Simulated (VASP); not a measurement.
Input of a VASP 6.6.1 run:

Contents of INCAR:

```
SYSTEM = Be2CdTe3
ALGO = Normal ; EDIFF = 1E-6
ENCUT = 600 ; GGA = PE
GGA_COMPAT = .False. ; ISIF = 2
ISMEAR = 0 ; LASPH = .True.
LCHARG = .False. ; LREAL = .False.
LWAVE = .False. ; NBANDS = 26
NELM = 120 ; PREC = Accurate
SIGMA = 0.2
```

File KPOINTS:

```
k-points
0
Gamma
  5 5 2
  0 0 0
```

POSCAR

```
Be2CdTe3
1.0
    4.2440777276      0.0000000000      0.0000000000
   -2.1220388638      3.6754791277      0.0000000000
    0.0000000000      0.0000000000     10.1591290559
Be Cd Te
2 1 3
Direct
    0.3333333333      0.6666666667      0.1101119474
    0.6666666667      0.3333333333      0.8898880526
    0.0000000000      0.0000000000      0.5000000000
    0.3333333333      0.6666666667      0.3361030184
    0.6666666667      0.3333333333      0.6638969816
    0.0000000000      0.0000000000      0.0000000000
```

Potentials or basis: VASP PAW PBE potentials, release 64 (Be, Cd, Te).

Run with:

```console
$ cat potpaw_PBE.64/Be/POTCAR potpaw_PBE.64/Cd/POTCAR potpaw_PBE.64/Te/POTCAR > POTCAR
$ mpirun -np 1 vasp_std > vasp.out
```

**Question.** Estimate the largest force.

**Answer.** 0.018 eV/Å.

**Question.** What does it give for the band gap on the k mesh?

**Answer.** Zero (bands 17 and 18 overlap by 0.15 eV).

Forces on the atoms (eV/Å):
```
Be   0.000  0.000  0.004
Be   0.000  0.000 -0.004
Cd   0.000  0.000  0.000
Te   0.000  0.000 -0.018
Te   0.000  0.000  0.018
Te   0.000  0.000  0.000
```

Caveat: semilocal functionals underestimate gaps, and a narrow one can read as zero; spin-orbit coupling is left out, which moves the levels of the heavy elements.

Run time: the PBE single point behind this (6 atoms in its input) needed 55 s on one MPI rank of Intel Xeon 8481C. The host was shared, so the time is rough.
